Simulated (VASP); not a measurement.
# GaN (Fm-3m) in VASP: single point with PBE+D3(BJ)

Aim: the single point of GaN with PBE+D3(BJ).

Program: VASP 6.6.1. These are calculated values, not measurements. Logs are shortened: lines on timing, memory, paths and dates and some standing lists are left out, and cuts for length are marked.

## Step 1: The cell of the first run

Symmetry: Fm-3m, No. 225, cubic system. Conventional cell: a = 4.234 Å, b = 4.234 Å, c = 4.234 Å, α = 90.00°, β = 90.00°, γ = 90.00°. Within 2.8 Å of Ga (site symmetry m-3m) lie 6 N at 2.12 Å. Within 2.8 Å of N (site symmetry m-3m) lie 6 Ga at 2.12 Å.

## Step 2: Single point, PBE+D3(BJ)

INCAR

```
SYSTEM = GaN
ALGO     = Normal         ! electronic algorithm
EDIFF    = 1E-6           ! SCF threshold, eV
ENCUT    = 600            ! plane-wave cutoff, eV
GGA      = PE             ! functional
GGA_COMPAT= .False.      
ISIF     = 2              ! what is computed and relaxed
ISMEAR   = 0              ! smearing method
IVDW     = 12             ! dispersion correction
LASPH    = .True.         ! aspherical terms in the spheres
LCHARG   = .True.         ! write CHGCAR
LELF     = .True.         ! ELF
LREAL    = .False.        ! projectors in reciprocal space
LVHAR    = .True.       
LWAVE    = .False.        ! write WAVECAR
NBANDS   = 16             ! bands
NELM     = 120            ! most SCF steps
PREC     = Accurate       ! precision mode
SIGMA    = 0.02           ! smearing width, eV
```

KPOINTS

```
k-points
0
Gamma
  14 14 14
  0 0 0
```

POSCAR

```
GaN
1.0
    0.0000000000      2.1170964913      2.1170964913
    2.1170964913      0.0000000000      2.1170964913
    2.1170964913      2.1170964913      0.0000000000
Ga N
1 1
Direct
    0.0000000000      0.0000000000      0.0000000000
    0.5000000000      0.5000000000      0.5000000000
```

Potentials or basis: VASP PAW PBE potentials, release 64 (Ga_d, N).

Started as:

```sh
> cat potpaw_PBE.64/Ga_d/POTCAR potpaw_PBE.64/N/POTCAR > POTCAR
> mpirun -np 1 vasp_std > vasp.out
```

OUTCAR:

```text
SYSTEM = GaN
   EDIFF = 1E-6
   ENCUT = 600
   GGA = PE
   ISIF = 2
   ISMEAR = 0
   IVDW = 12
   LASPH = .True.
   LREAL = .False.
   NELM = 120
   PREC = Accurate
 IVDW          = 12

 ion  position               nearest neighbor table
   1  0.000  0.000  0.000-   2 2.12   2 2.12   2 2.12   2 2.12   2 2.12   2 2.12
   2  0.500  0.500  0.500-   1 2.12   1 2.12   1 2.12   1 2.12   1 2.12   1 2.12

  LATTYP: Found a face centered cubic cell.
 ALAT       =     4.2341929826

  Lattice vectors:

 A1 = (   0.0000000000,   2.1170964913,   2.1170964913)
 A2 = (   2.1170964913,   0.0000000000,   2.1170964913)
 A3 = (   2.1170964913,   2.1170964913,   0.0000000000)

Analysis of symmetry for initial positions (statically):
=====================================================================
 Subroutine PRICEL returns:
 Original cell was already a primitive cell.

 Routine SETGRP: Setting up the symmetry group for a
 face centered cubic supercell.

 Subroutine GETGRP returns: Found 48 space group operations
 (whereof 48 operations were pure point group operations)
 out of a pool of 48 trial point group operations.

The static configuration has the point symmetry O_h .

Analysis of symmetry for dynamics (positions and initial velocities):
=====================================================================
 Subroutine PRICEL returns:
 Original cell was already a primitive cell.

 Routine SETGRP: Setting up the symmetry group for a
 face centered cubic supercell.

 Subroutine GETGRP returns: Found 48 space group operations
 (whereof 48 operations were pure point group operations)
 out of a pool of 48 trial point group operations.

The dynamic configuration has the point symmetry O_h .

 Subroutine INISYM returns: Found 48 space group operations
 (whereof 48 operations are pure point group operations),
 and found     1 'primitive' translations

----------------------------------------------------------------------------------------

                                     Primitive cell

  volume of cell :      18.9781

  direct lattice vectors                    reciprocal lattice vectors
     0.000000000  2.117096491  2.117096491    -0.236172514  0.236172514  0.236172514
     2.117096491  0.000000000  2.117096491     0.236172514 -0.236172514  0.236172514
     2.117096491  2.117096491  0.000000000     0.236172514  0.236172514 -0.236172514

  length of vectors
     2.994026571  2.994026571  2.994026571     0.409062793  0.409062793  0.409062793

  position of ions in fractional coordinates (direct lattice)
     0.000000000  0.000000000  0.000000000
[... 79 lines left out ...]
   LREAL  =      F    real-space projection
   EDIFFG = 0.1E-04   stopping-criterion for IOM
   NSW    =      0    number of steps for IOM
   IBRION =     -1    ionic relax: 0-MD 1-quasi-New 2-CG
   NFREE  =      0    steps in history (QN), initial steepest desc. (CG)
   ISIF   =      2    stress and relaxation
   ISYM   =      2    0-nonsym 1-usesym 2-fastsym
   POTIM  = 0.5000    time-step for ionic-motion
   TEBEG  =    0.0;   TEEND  =   0.0 temperature during run
   PSTRESS=    0.0 pullay stress
   NELECT =      18.0000    total number of electrons
   NUPDOWN=      -1.0000    fix difference up-down
   EMIN   =  10.00;   EMAX   =-10.00  energy-range for DOS
   EFERMI =   0.00;   METHOD = LEGACY
   ISMEAR =     0;   SIGMA  =   0.02  broadening in eV -4-tet -1-fermi 0-gaus
   EFERMI_NEDOS =   21; number of points for ismear=-14 and -15
   IALGO  =     38    algorithm
   IMIX   =      4    mixing-type and parameters
     AMIX     =   0.40;   BMIX     =  1.00
     AMIX_MAG =   1.60;   BMIX_MAG =  1.00
  volume/ion in A,a.u.               =       9.49        64.04
  Fermi-wavevector in a.u.,A,eV,Ry     =   1.608478  3.039582 35.200995  2.587200
  Thomas-Fermi vector in A             =   2.704341
   LORBIT       =      0    0 simple, 1 ext, 2 COOP (PROOUT), +10 PAW based schemes
   GGA     = PE    functional components
   LHFCALC =     F    Hartree Fock is set to
   AEXX    =    0.0000 exact exchange contribution
   IVDW    =    12    specifies the selected vdW correction
   LEPSILON=     F    determine dielectric tensor
   LRPA    =     F    only Hartree local field effects (RPA)
 non-spin polarized calculation
 Gauss-broadening in eV      SIGMA  =   0.02
  energy-cutoff  :      600.00
  volume of cell :       18.98
 maximum number of plane-waves:       646
   NGX = 11   NGY = 11   NGZ = 11

 number of electron      18.0000009 magnetization

 Free energy of the ion-electron system (eV)
  ---------------------------------------------------
  ext. energy  EPLUGINS =         0.00000000
  ---------------------------------------------------
  free energy    TOTEN  =       -11.19829349 eV

  energy without entropy =      -11.19829349  energy(sigma->0) =      -11.19829349

 E-fermi :   7.9959     XC(G=0): -13.0492

 val. band max:        7.8334475243   @ k =  -0.2143   0.1429   0.0000
 cond. band min:       8.3891601041   @ k =   0.5000   0.5000   0.0000
 fundamental gap:      0.5557125798
 Fermi energy:         7.9958719700

 k-point     1 :       0.0000    0.0000    0.0000
  band No.  band energies     occupation
      1      -9.4184      2.00000
      2      -6.1598      2.00000
      3      -6.1598      2.00000
      4      -6.1598      2.00000
      5      -6.0667      2.00000
      6      -6.0667      2.00000
[... 433 lines left out ...]
      3      -6.1713      2.00000
      4      -6.1323      2.00000
      5      -5.9942      2.00000
      6      -5.9939      2.00000
[... 8 lines left out ...]
     15      27.4737      0.00000
     16      28.5458      0.00000

 [... further k-points ...]

------------------------ aborting loop because EDIFF is reached ----------------------------------------

 Edisp (eV)   -0.61167

 E8    (eV) :    -0.2472

  FORCE on cell =-STRESS in cart. coord.  units (eV):
  Direction    XX          YY          ZZ          XY          YZ          ZX
  --------------------------------------------------------------------------------------
  -------------------------------------------------------------------------------------
  Total       0.06886     0.06886     0.06886     0.00000     0.00000     0.00000
  in kB       5.81314     5.81314     5.81314     0.00000     0.00000     0.00000
  external pressure =        5.81 kB  Pullay stress =        0.00 kB

 VOLUME and BASIS-vectors are now :
 -----------------------------------------------------------------------------
  energy-cutoff  :      600.00
  volume of cell :       18.98
      direct lattice vectors                 reciprocal lattice vectors
     0.000000000  2.117096491  2.117096491    -0.236172514  0.236172514  0.236172514
     2.117096491  0.000000000  2.117096491     0.236172514 -0.236172514  0.236172514
     2.117096491  2.117096491  0.000000000     0.236172514  0.236172514 -0.236172514

 POSITION                                       TOTAL-FORCE (eV/Angst)
 -----------------------------------------------------------------------------------
      0.00000      0.00000      0.00000         0.000000     -0.000000      0.000000
      2.11710      2.11710      2.11710        -0.000000      0.000000     -0.000000
 -----------------------------------------------------------------------------------
    total drift:                                0.000000     -0.000000     -0.000000

  FREE ENERGIE OF THE ION-ELECTRON SYSTEM (eV)
  ---------------------------------------------------
  free  energy   TOTEN  =       -11.8099602711 eV

  energy  without entropy=      -11.8099602711  energy(sigma->0) =      -11.80996027
```

OSZICAR:

```text
N       E                     dE             d eps       ncg     rms          rms(c)
DAV:   1     0.768685030555E+02    0.76869E+02   -0.10008E+04  3936   0.231E+03
DAV:   2    -0.821327926380E+01   -0.85082E+02   -0.79361E+02  3792   0.340E+02
DAV:   3    -0.129709172997E+02   -0.47576E+01   -0.47365E+01  3896   0.686E+01
DAV:   4    -0.130160447529E+02   -0.45127E-01   -0.45123E-01  4096   0.714E+00
DAV:   5    -0.130165725617E+02   -0.52781E-03   -0.52781E-03  4048   0.708E-01    0.732E+00
DAV:   6    -0.112205117390E+02    0.17961E+01   -0.43678E+00  4920   0.401E+01    0.237E+00
DAV:   7    -0.112129869003E+02    0.75248E-02   -0.22951E-01  3984   0.527E+00    0.155E+00
DAV:   8    -0.112001173750E+02    0.12870E-01   -0.33219E-02  3856   0.222E+00    0.521E-01
DAV:   9    -0.111982978233E+02    0.18196E-02   -0.68985E-03  4144   0.194E+00    0.117E-01
DAV:  10    -0.111983037655E+02   -0.59423E-05   -0.67379E-04  3968   0.350E-01    0.268E-02
DAV:  11    -0.111982916633E+02    0.12102E-04   -0.64314E-05  4248   0.961E-02    0.115E-02
DAV:  12    -0.111982935513E+02   -0.18880E-05   -0.40248E-06  4040   0.337E-02    0.354E-03
DAV:  13    -0.111982934925E+02    0.58809E-07   -0.24080E-07  2248   0.531E-03
   1 F= -.11809960E+02 E0= -.11809960E+02  d E =-.224241E-32
```

stdout:

```text
POSCAR found type information on POSCAR GaN
 POSCAR found :  2 types and       2 ions
 scaLAPACK will be used
 LDA part: xc-table for (Slater+PW92), standard interpolation
 POSCAR, INCAR and KPOINTS ok, starting setup
 FFT: planning ... GRIDC
 FFT: planning ... GRID_SOFT
 FFT: planning ... GRID
 WAVECAR not read
 entering main loop
```

Wall time 15 s (1 thread of Intel Xeon Platinum 8375C at 2.90GHz (Ice Lake), shared host); peak memory 0.17 GiB.

What came out:

- Free energy: -11.8100 eV
- Pressure: 0.6 GPa
- Band gap on the k mesh: 0.56 eV (least direct gap 2.68 eV)
- Dispersion energy per atom: -0.306 eV
